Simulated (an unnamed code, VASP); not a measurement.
**One calculation of ScB2Sb3, two programs**

```
CELL_PARAMETERS angstrom
3.38091 0.00000 0.00000
0.00000 3.38091 0.00000
0.00000 0.00000 10.24939
ATOMIC_POSITIONS crystal
Sc 0.50000 0.50000 0.12627
B 0.00000 0.00000 0.96800
B 0.50000 0.50000 0.63863
Sb 0.00000 0.00000 0.59368
Sb 0.00000 0.00000 0.31143
Sb 0.50000 0.50000 0.86200
```

Change from the starting cell: species swapped into the Zr3TiCu2 type (P4mm, No. 99).

Alike in both runs: functional PBE; k mesh 6 × 6 × 2; occupations gaussian, width 0.1 eV; no spin polarisation.

The unnamed code relaxed the structure, and its values are those at the end. VASP's run is a single point on that final structure, the one shown.

|  | VASP | unnamed code |
| --- | --- | --- |
| version | VASP 6.6.1 | unnamed code |
| potentials or method | VASP PAW PBE potentials, release 64 (Sc_sv, B, Sb) | scalar-relativistic, plane waves, PAW |
| plane-wave cutoff (eV) | 520 | 420 |
| valence electrons in the cell | 32 | 62 |

```csv
,VASP,unnamed code,unnamed code less VASP
gap on the k mesh at the Fermi level (eV),none,none,-
pressure (GPa),0.1,0.0,-0.10
rms of the force components (eV/Å),0.012,0.004,-0.0082
```

A gap of «none» marks a metal or a gap that the smearing closes. VASP's potentials hold 32 valence electrons a cell and the unnamed code's 62, so a difference there can come from the potentials and not from the codes.

Spin-orbit coupling is off throughout.

Run times:

|  | unnamed code | VASP |
| --- | --- | --- |
| wall time | 245 s | not given |
| run on | 1 thread | 1 core |
| processor | Intel Xeon at 2.7 GHz | virtual AMD Turin |
| launch command | `dft run input.yaml --threads 1 --pin off --max-ram 2560MiB --backend cpu --events-out ev --progress --plain --runs-dir out` | `mpirun -np 1 vasp_std > vasp.out` |

Each time is that of a single run on a host shared with other jobs, which can slow it. The unnamed code's time covers its whole relaxation, of 24 steps. The unnamed code was a development build. These times show the scale of the cost.
